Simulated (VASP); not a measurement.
# B3As4 in VASP: further runs

B3As4 is run at these levels: PBE, r2SCAN; tasks: relaxation of cell and atoms, single point.

Everything below comes from runs of VASP 6.6.1. Logs are shortened: lines on timing, memory, paths and dates and some standing lists are left out, and cuts for length are marked.

### Step 1. The cell of the first run

Symmetry: P-43m, No. 215, cubic system. Conventional cell: a = 4.830 Å, b = 4.830 Å, c = 4.830 Å, α = 90.00°, β = 90.00°, γ = 90.00°. Within 2.8 Å of B (site symmetry -42m) lie 4 As at 2.09 Å. Within 2.8 Å of As (site symmetry 3m) lie 3 B at 2.09 Å.

### Step 2. Relaxation of cell and atoms, PBE

The input, INCAR:

```
SYSTEM = B3As4
ALGO = Normal
EDIFF = 1E-7
EDIFFG = -0.08
ENCUT = 500
GGA = PE
GGA_COMPAT = .FALSE.
IBRION = 2
ISIF = 3
ISMEAR = 0
LASPH = .TRUE.
LCHARG = .FALSE.
LREAL = .FALSE.
LWAVE = .FALSE.
NELM = 120
NELMIN = 4
NSW = 36
PREC = Accurate
SIGMA = 0.2
```

The input, KPOINTS:

```
k-points
0
G
  4 4 4
  0 0 0
```

The input, POSCAR:

```
B3As4
1.0
    4.8300000000      0.0000000000      0.0000000000
    0.0000000000      4.8300000000      0.0000000000
    0.0000000000      0.0000000000      4.8300000000
B As
3 4
Direct
    0.5000000000      0.0000000000      0.5000000000
    0.0000000000      0.5000000000      0.5000000000
    0.5000000000      0.5000000000      0.0000000000
    0.7500000000      0.7500000000      0.2500000000
    0.2500000000      0.2500000000      0.2500000000
    0.7500000000      0.2500000000      0.7500000000
    0.2500000000      0.7500000000      0.7500000000
```

Potentials or basis: VASP PAW PBE potentials, release 64 (B, As).

The run is started by

```
cat potpaw_PBE.64/B/POTCAR potpaw_PBE.64/As/POTCAR > POTCAR
mpirun -np 1 vasp_std > vasp.out
```

OUTCAR:

```text
SYSTEM = B3As4
   EDIFF = 1E-7
   EDIFFG = -0.08
   ENCUT = 500
   GGA = PE
   IBRION = 2
   ISIF = 3
   ISMEAR = 0
   LASPH = .TRUE.
   LREAL = .FALSE.
   NELM = 120
   NELMIN = 4
   NSW = 36
   PREC = Accurate

 ion  position               nearest neighbor table
   1  0.500  0.000  0.500-   4 2.09   5 2.09   6 2.09   7 2.09
   2  0.000  0.500  0.500-   4 2.09   5 2.09   6 2.09   7 2.09
   3  0.500  0.500  0.000-   4 2.09   5 2.09   6 2.09   7 2.09
   4  0.750  0.750  0.250-   1 2.09   2 2.09   3 2.09
   5  0.250  0.250  0.250-   1 2.09   2 2.09   3 2.09
   6  0.750  0.250  0.750-   1 2.09   2 2.09   3 2.09
   7  0.250  0.750  0.750-   1 2.09   2 2.09   3 2.09

  LATTYP: Found a simple cubic cell.
 ALAT       =     4.8300000000

  Lattice vectors:

 A1 = (   4.8300000000,   0.0000000000,   0.0000000000)
 A2 = (   0.0000000000,   4.8300000000,   0.0000000000)
 A3 = (   0.0000000000,   0.0000000000,   4.8300000000)

Analysis of symmetry for initial positions (statically):
=====================================================================
 Subroutine PRICEL returns:
 Original cell was already a primitive cell.

 Routine SETGRP: Setting up the symmetry group for a
 simple cubic supercell.

 Subroutine GETGRP returns: Found 24 space group operations
 (whereof 24 operations were pure point group operations)
 out of a pool of 48 trial point group operations.

The static configuration has the point symmetry T_d .

Analysis of symmetry for dynamics (positions and initial velocities):
=====================================================================
 Subroutine PRICEL returns:
 Original cell was already a primitive cell.

 Routine SETGRP: Setting up the symmetry group for a
 simple cubic supercell.

 Subroutine GETGRP returns: Found 24 space group operations
 (whereof 24 operations were pure point group operations)
 out of a pool of 48 trial point group operations.

The dynamic configuration has the point symmetry T_d .

 Subroutine INISYM returns: Found 24 space group operations
 (whereof 24 operations are pure point group operations),
 and found     1 'primitive' translations

----------------------------------------------------------------------------------------

                                     Primitive cell

  volume of cell :     112.6786

  direct lattice vectors                    reciprocal lattice vectors
     4.830000000  0.000000000  0.000000000     0.207039337  0.000000000  0.000000000
     0.000000000  4.830000000  0.000000000     0.000000000  0.207039337  0.000000000
     0.000000000  0.000000000  4.830000000     0.000000000  0.000000000  0.207039337

  length of vectors
     4.830000000  4.830000000  4.830000000     0.207039337  0.207039337  0.207039337

  position of ions in fractional coordinates (direct lattice)
     0.500000000  0.000000000  0.500000000
     0.000000000  0.500000000  0.500000000
     0.500000000  0.500000000  0.000000000
     0.750000000  0.750000000  0.250000000
     0.250000000  0.250000000  0.250000000
     0.750000000  0.250000000  0.750000000
     0.250000000  0.750000000  0.750000000

  ion indices of the primitive-cell ions
   primitive index   ion index
                 1           1
                 2           2
                 3           3
                 4           4
                 5           5
                 6           6
                 7           7

----------------------------------------------------------------------------------------

 KPOINTS: k-points

Automatic generation of k-mesh.
 Grid dimensions read from file:
 generate k-points for:    4    4    4

 Generating k-lattice:

  Cartesian coordinates                     Fractional coordinates (reciprocal lattice)
     0.051759834  0.000000000  0.000000000     0.250000000  0.000000000  0.000000000
     0.000000000  0.051759834  0.000000000     0.000000000  0.250000000  0.000000000
     0.000000000  0.000000000  0.051759834     0.000000000  0.000000000  0.250000000

  Length of vectors
     0.051759834  0.051759834  0.051759834

  Shift w.r.t. Gamma in fractional coordinates (k-lattice)
     0.000000000  0.000000000  0.000000000

 Subroutine IBZKPT returns following result:
 ===========================================

 Found     10 irreducible k-points:

 Following reciprocal coordinates:
            Coordinates               Weight
  0.000000  0.000000  0.000000      1.000000
  0.250000  0.000000  0.000000      6.000000
  0.500000  0.000000  0.000000      3.000000
  0.250000  0.250000  0.000000     12.000000
  0.500000  0.250000  0.000000     12.000000
  0.500000  0.500000  0.000000      3.000000
  0.250000  0.250000  0.250000      8.000000
  0.500000  0.250000  0.250000     12.000000
  0.500000  0.500000  0.250000      6.000000
  0.500000  0.500000  0.500000      1.000000
   k-points           NKPTS =     10   k-points in BZ     NKDIM =     10   number of bands    NBANDS=     18
   number of dos      NEDOS =    301   number of ions     NIONS =      7
   total plane-waves  NPLWV =  46656
   dimension x,y,z NGX =    36 NGY =   36 NGZ =   36
   dimension x,y,z NGXF=    72 NGYF=   72 NGZF=   72
   ions per type =               3   4
   NGX,Y,Z   is equivalent  to a cutoff of  12.39, 12.39, 12.39 a.u.
   NGXF,Y,Z  is equivalent  to a cutoff of  24.78, 24.78, 24.78 a.u.
 SYSTEM =  B3As4
   PREC   = accura    normal or accurate (medium, high low for compatibility)
   ISTART =      0    job   : 0-new  1-cont  2-samecut
   ICHARG =      2    charge: 1-file 2-atom 10-const
   ISPIN  =      1    spin polarized calculation?
   LNONCOLLINEAR =      F non collinear calculations
   LSORBIT =      F    spin-orbit coupling
   LASPH  =      T    aspherical Exc in radial PAW
   ENCUT  =  500.0 eV  36.75 Ry    6.06 a.u.   8.81  8.81  8.81*2*pi/ulx,y,z
   NELM   =    120;   NELMIN=  4; NELMDL= -5     # of ELM steps
   EDIFF  = 0.1E-06   stopping-criterion for ELM
   LREAL  =      F    real-space projection
   EDIFFG = -.8E-01   stopping-criterion for IOM
   NSW    =     36    number of steps for IOM
   IBRION =      2    ionic relax: 0-MD 1-quasi-New 2-CG
   NFREE  =      1    steps in history (QN), initial steepest desc. (CG)
   ISIF   =      3    stress and relaxation
   ISYM   =      2    0-nonsym 1-usesym 2-fastsym
   POTIM  = 0.5000    time-step for ionic-motion
   TEBEG  =    0.0;   TEEND  =   0.0 temperature during run
   PSTRESS=    0.0 pullay stress
   NELECT =      29.0000    total number of electrons
   NUPDOWN=      -1.0000    fix difference up-down
   EMIN   =  10.00;   EMAX   =-10.00  energy-range for DOS
   EFERMI =   0.00;   METHOD = LEGACY
   ISMEAR =     0;   SIGMA  =   0.20  broadening in eV -4-tet -1-fermi 0-gaus
   EFERMI_NEDOS =   21; number of points for ismear=-14 and -15
   IALGO  =     38    algorithm
   IMIX   =      4    mixing-type and parameters
     AMIX     =   0.40;   BMIX     =  1.00
     AMIX_MAG =   1.60;   BMIX_MAG =  1.00
  volume/ion in A,a.u.               =      16.10       108.63
  Fermi-wavevector in a.u.,A,eV,Ry     =   1.041343  1.967852 14.754086  1.084395
  Thomas-Fermi vector in A             =   2.175959
   LORBIT       =      0    0 simple, 1 ext, 2 COOP (PROOUT), +10 PAW based schemes
   GGA     = PE    functional components
   LHFCALC =     F    Hartree Fock is set to
   AEXX    =    0.0000 exact exchange contribution
   IVDW    =     0    specifies the selected vdW correction
   LEPSILON=     F    determine dielectric tensor
   LRPA    =     F    only Hartree local field effects (RPA)
 conjugate gradient relaxation of ions
 non-spin polarized calculation
 Gauss-broadening in eV      SIGMA  =   0.20
  energy-cutoff  :      500.00
  volume of cell :      112.68
 maximum number of plane-waves:      2897
 NGX is ok and might be reduce to    36

--------------------------------------- Ionic step        1  -------------------------------------------

 number of electron      29.0000004 magnetization

 Free energy of the ion-electron system (eV)
  ---------------------------------------------------
  ext. energy  EPLUGINS =         0.00000000
  ---------------------------------------------------
  free energy    TOTEN  =       -37.16359594 eV

  energy without entropy =      -37.09037007  energy(sigma->0) =      -37.12698301

------------------------ aborting loop because EDIFF is reached ----------------------------------------

  FORCE on cell =-STRESS in cart. coord.  units (eV):
  Direction    XX          YY          ZZ          XY          YZ          ZX
  --------------------------------------------------------------------------------------
  -------------------------------------------------------------------------------------
  Total       -1.9462119     -1.9462119     -1.9462119     -0.0000000     -0.0000000     -0.0000000
  in kB      -27.6731960    -27.6731960    -27.6731960     -0.0000000     -0.0000000     -0.0000000
  external PRESSURE =     -27.6731960 kB  Pullay stress =       0.0000000 kB

 VOLUME and BASIS-vectors are now :
 -----------------------------------------------------------------------------
  energy-cutoff  :      500.00
  volume of cell :      112.68
      direct lattice vectors                 reciprocal lattice vectors
     4.830000000  0.000000000  0.000000000     0.207039337  0.000000000  0.000000000
     0.000000000  4.830000000  0.000000000     0.000000000  0.207039337  0.000000000
     0.000000000  0.000000000  4.830000000     0.000000000  0.000000000  0.207039337
[... 83 lines left out ...]
 POSITION                                       TOTAL-FORCE (eV/Angst)
 -----------------------------------------------------------------------------------
      2.39264      0.00000      2.39264        -0.000000      0.000000     -0.000000
     -0.00000      2.39264      2.39264        -0.000000     -0.000000     -0.000000
      2.39264      2.39264     -0.00000        -0.000000     -0.000000     -0.000000
      3.58894      3.58894      1.19635         0.092813      0.092813     -0.092813
      1.19635      1.19635      1.19635        -0.092813     -0.092813     -0.092813
      3.58894      1.19635      3.58894         0.092813     -0.092813      0.092813
      1.19635      3.58894      3.58894        -0.092813      0.092813      0.092813
 -----------------------------------------------------------------------------------
    total drift:                                0.000000      0.000000     -0.000000

  FREE ENERGIE OF THE ION-ELECTRON SYSTEM (eV)
  ---------------------------------------------------
  free  energy   TOTEN  =       -37.1910728259 eV

  energy  without entropy=      -37.1223517151  energy(sigma->0) =      -37.15671227

--------------------------------------- Ionic step        4  -------------------------------------------

 number of electron      29.0000002 magnetization

 Free energy of the ion-electron system (eV)
  ---------------------------------------------------
  ext. energy  EPLUGINS =         0.00000000
  ---------------------------------------------------
  free energy    TOTEN  =       -37.19454183 eV

  energy without entropy =      -37.12635618  energy(sigma->0) =      -37.16044901

 E-fermi :   5.2135     XC(G=0): -10.2577

 val. band max:        5.0861813036   @ k =   0.5000   0.2500   0.0000
 cond. band min:       5.2169156686   @ k =   0.5000   0.2500   0.2500
 fundamental gap:      0.1307343650
 Fermi energy:         5.2135121089

 k-point     1 :       0.0000    0.0000    0.0000
  band No.  band energies     occupation
      1      -9.5733      2.00000
      2      -5.4888      2.00000
      3      -5.4888      2.00000
      4      -5.4888      2.00000
      5      -3.1780      2.00000
      6      -3.1780      2.00000
[... 10 lines left out ...]
     17       7.0765      0.00000
     18       7.0765      0.00000
[... 209 lines left out ...]
 POSITION                                       TOTAL-FORCE (eV/Angst)
 -----------------------------------------------------------------------------------
      2.39071     -0.00000      2.39071         0.000000     -0.000000      0.000000
      4.78142      2.39071      2.39071         0.000000     -0.000000      0.000000
      2.39071      2.39071      4.78142         0.000000     -0.000000      0.000000
      3.59023      3.59023      1.19119         0.045460      0.045460     -0.045460
      1.19119      1.19119      1.19119        -0.045460     -0.045460     -0.045460
      3.59023      1.19119      3.59023         0.045460     -0.045460      0.045460
      1.19119      3.59023      3.59023        -0.045460      0.045460      0.045460
 -----------------------------------------------------------------------------------
    total drift:                               -0.000000     -0.000000      0.000000

  FREE ENERGIE OF THE ION-ELECTRON SYSTEM (eV)
  ---------------------------------------------------
  free  energy   TOTEN  =       -37.1945418331 eV

  energy  without entropy=      -37.1263561781  energy(sigma->0) =      -37.16044901

 reached required accuracy - stopping structural energy minimisation
```

Run time: 70 s. Hardware: 1 thread of Intel Xeon 8481C, shared host; peak memory 0.21 GiB.

Results:

* Free energy: -37.1945 eV
* Relaxed volume: 15.62 Å³/atom
* Relaxed cell: a = 4.781 Å, b = 4.781 Å, c = 4.781 Å, α = 90.00°, β = 90.00°, γ = 90.00°
* Space group after relaxing (to 0.1 Å): P-43m (No. 215)
* Energy gained by relaxing: 4.4 meV/atom
* Ionic steps: 4
* Pressure after relaxing: 0.0 GPa
* Band gap on the k mesh: zero (an odd number of electrons rules out a gap without spin polarisation)

Step by step:
```csv
step,energy change (eV),largest force (eV/Å),pressure (GPa),volume (Å³)
1,0.0000,0.0016,-2.77,112.68
2,-0.0217,0.2382,1.37,108.21
3,-0.0275,0.1608,0.01,109.58
4,-0.0309,0.0787,0.01,109.31
```

Final structure:
```yaml
crystal:
  lattice:
    - [4.78142, 0.00000, 0.00000]
    - [0.00000, 4.78142, 0.00000]
    - [0.00000, 0.00000, 4.78142]
  atoms:
    - { symbol: B, position: [0.50000, 0.00000, 0.50000] }
    - { symbol: B, position: [0.00000, 0.50000, 0.50000] }
    - { symbol: B, position: [0.50000, 0.50000, 0.00000] }
    - { symbol: As, position: [0.75087, 0.75087, 0.24913] }
    - { symbol: As, position: [0.24913, 0.24913, 0.24913] }
    - { symbol: As, position: [0.75087, 0.24913, 0.75087] }
    - { symbol: As, position: [0.24913, 0.75087, 0.75087] }
```

Levels at points of the mesh, in eV from the Fermi level:
```
           k point  band 11  band 12  band 13  band 14  band 15  band 16  band 17  band 18
(0.00, 0.00, 0.00)    -2.57    -2.57    -2.57     1.32     1.32     1.32     1.86     1.86
(0.50, 0.00, 0.00)    -2.53    -2.53    -2.53    -2.01    -0.27    -0.27     2.18     2.72
(0.50, 0.50, 0.00)    -3.31    -2.74    -1.86    -1.80     0.48     0.48     3.69     3.69
(0.50, 0.50, 0.50)    -1.72    -1.68    -1.68     1.03     1.03     1.03     2.98     2.98
```

Caveat: an odd number of electrons without spin polarisation forces a metal; a magnetic or distorted state may lie lower.

### Step 3. Single point, PBE

This run uses another cell than the first one, of 15.53 Å³/atom.

The input, INCAR:

```
SYSTEM = B3As4
  PREC = Accurate
  ENCUT = 500
  EDIFF = 1E-6
  ISMEAR = 0
  SIGMA = 0.2
  LREAL = .FALSE.
  LASPH = .TRUE.
  NELM = 120
  ALGO = Normal
  ISIF = 2
  LWAVE = .FALSE.
  LCHARG = .FALSE.
  GGA = PE
  NBANDS = 24
  GGA_COMPAT = .FALSE.
```

The input, KPOINTS:

```
Automatic mesh
0
G
  4 4 4
  0 0 0
```

The input, POSCAR:

```
B3As4
1.0
    4.7735120842      0.0009692317      0.0002590238
    0.0009585133      4.7698862249     -0.0000488320
    0.0002536359     -0.0000409236      4.7748696308
B As
3 4
Direct
    0.5001294808      0.0003565485      0.5000084298
    0.0002946545      0.5001277751      0.4999052422
    0.4999337046      0.4999607810     -0.0003392080
    0.7507371459      0.7508633575      0.2490591565
    0.2486351523      0.2484349974      0.2483912040
    0.7520266751      0.2482029737      0.7514967084
    0.2482431867      0.7520535669      0.7514784671
```

Potentials or basis: VASP PAW PBE potentials, release 64 (B, As).

The run is started by

```
cat potpaw_PBE.64/B/POTCAR potpaw_PBE.64/As/POTCAR > POTCAR
mpirun -np 1 vasp_std > vasp.out
```

Wall time 62 s (1 thread of Intel Xeon 8481C, shared host); peak memory 0.24 GiB.

The run converged. Its results:

* Free energy: -37.1942 eV
* Pressure: 0.4 GPa
* Largest force: 0.059 eV/Å
* Band gap on the k mesh: zero (an odd number of electrons rules out a gap without spin polarisation)

Forces on the atoms (eV/Å):
```
B   -0.006 -0.009  0.005
B   -0.005 -0.007  0.005
B   -0.001 -0.002 -0.002
As   0.036  0.034 -0.033
As  -0.027 -0.019 -0.030
As   0.020 -0.017  0.028
As  -0.016  0.021  0.028
```

Levels at points of the mesh, in eV from the Fermi level:
```
           k point  band 12  band 13  band 14  band 15  band 16  band 17
(0.00, 0.00, 0.00)    -2.56    -2.55     1.33     1.33     1.33     1.85
(0.50, 0.00, 0.00)    -2.51    -2.51    -2.03    -0.28    -0.28     2.20
(0.00, 0.50, 0.00)    -2.51    -2.51    -2.03    -0.29    -0.28     2.20
(0.50, 0.50, 0.00)    -2.78    -1.82    -1.79     0.49     0.49     3.73
(0.00, 0.00, 0.50)    -2.51    -2.51    -2.04    -0.28    -0.27     2.21
(0.50, 0.00, 0.50)    -2.78    -1.83    -1.80     0.48     0.48     3.71
(0.00, 0.50, 0.50)    -2.78    -1.82    -1.79     0.48     0.49     3.72
(0.50, 0.50, 0.50)    -1.65    -1.64     1.04     1.05     1.05     3.02
```

Caveat: an odd number of electrons without spin polarisation forces a metal; a magnetic or distorted state may lie lower.

[end of part 1 of 2]

The gap in the log of VASP goes by the Fermi energy; the results here count the filled bands.